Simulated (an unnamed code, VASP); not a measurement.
## One calculation of TiAl3, two programs

File INCAR:

```
SYSTEM = TiAl3
PREC     = Accurate       ! precision mode
ENCUT    = 520            ! plane-wave cutoff, eV
EDIFF    = 1E-6           ! SCF threshold, eV
ISMEAR   = 0              ! smearing method
SIGMA    = 0.15           ! smearing width, eV
LREAL    = .FALSE.        ! projectors in reciprocal space
LASPH    = .TRUE.         ! aspherical terms in the spheres
NELM     = 80             ! most SCF steps
ALGO     = Fast           ! electronic algorithm
ISIF     = 2              ! what is computed and relaxed
LWAVE    = .FALSE.        ! write WAVECAR
LCHARG   = .FALSE.        ! write CHGCAR
GGA      = PS             ! functional
NBANDS   = 18             ! bands
```

Contents of KPOINTS:

```
Automatic mesh
0
G
  12 12 12
  0 0 0
```

File POSCAR:

```
TiAl3
1.0
    3.9483448106      0.0000000000      0.0000000000
    0.0000000000      3.9483448106      0.0000000000
    0.0000000000      0.0000000000      3.9483448106
Ti Al
1 3
Direct
    0.0000000000      0.0000000000      0.0000000000
    0.4050234926      0.5000000000      0.0000000000
    0.4050234926      0.0000000000      0.5000000000
   -0.0949765074      0.5000000000      0.5000000000
```

Input for the unnamed code:

```yaml
crystal:
  lattice:
    - [3.9483448106, 0.0, 0.0]
    - [0.0, 3.9483448106, 0.0]
    - [0.0, 0.0, 3.9483448106]
  atoms:
    - { symbol: Ti, position: [0.0, 0.0, 0.0] }
    - { symbol: Al, position: [0.4050234926, 0.5, 0.0] }
    - { symbol: Al, position: [0.4050234926, 0.0, 0.5] }
    - { symbol: Al, position: [-0.0949765074, 0.5, 0.5] }
basis:
  ecutwfc: 420
kpoints:
  mp_grid: { grid: [12, 12, 12] }
hamiltonian:
  xc: pbesol
scf:
  occupations: { method: gaussian, width: 0.15 }
output:
  forces: true
  stress: true
  eigenvalues: true
  write_density: true
  write_potential: true
  elf: true
  volumetric_format: npy
```

Change from the starting cell: all Al atoms moved +0.375 Å, as atom 2 towards its neighbour atom 2 (Al) at 3.948 Å.

Alike in both runs: task single point; functional PBEsol; k mesh 12 × 12 × 12; occupations gaussian, width 0.15 eV; no spin polarisation.

```csv
,VASP,unnamed code
version,VASP 6.6.1,unnamed code
potentials or method,"VASP PAW PBE potentials, release 64 (Ti_sv, Al)","scalar-relativistic, plane waves, PAW"
plane-wave cutoff (eV),520,420
valence electrons in the cell,21,21
```

```csv
,VASP,unnamed code,unnamed code less VASP
gap on the k mesh at the Fermi level (eV),none,none,-
pressure (GPa),4.7,4.6,-0.10
"traceless stress, the component that is largest in VASP (GPa)",0.95,0.96,+0.011
rms of the force components (eV/Å),1.223,1.219,-0.0041
```

VASP's potentials were made for PBE, not for PBEsol. Atom by atom the forces differ by 0.004 eV/Å (rms over components). A gap of «none» marks a metal or a gap that the smearing closes. The functional is the same, so the differences come from potentials, cutoffs and numerics.

Time and hardware:

|  | unnamed code | VASP |
| --- | --- | --- |
| wall time | 10 s | not given |
| run on | 1 thread | 1 core |
| processor | Intel Xeon 6975P-C (Granite Rapids) | AMD EPYC 9R14 (Zen 4) |
| launch command | `dft run input.yaml --threads 1 --pin off --max-ram 2560MiB --backend cpu --events-out ev --progress --plain --runs-dir out` | `mpirun -np 1 vasp_std > vasp.out` |

Each run was timed once on a shared host, so it is rough. A run may also have computed things that aren't shown. The unnamed code was a development build. These times show the scale of the cost.
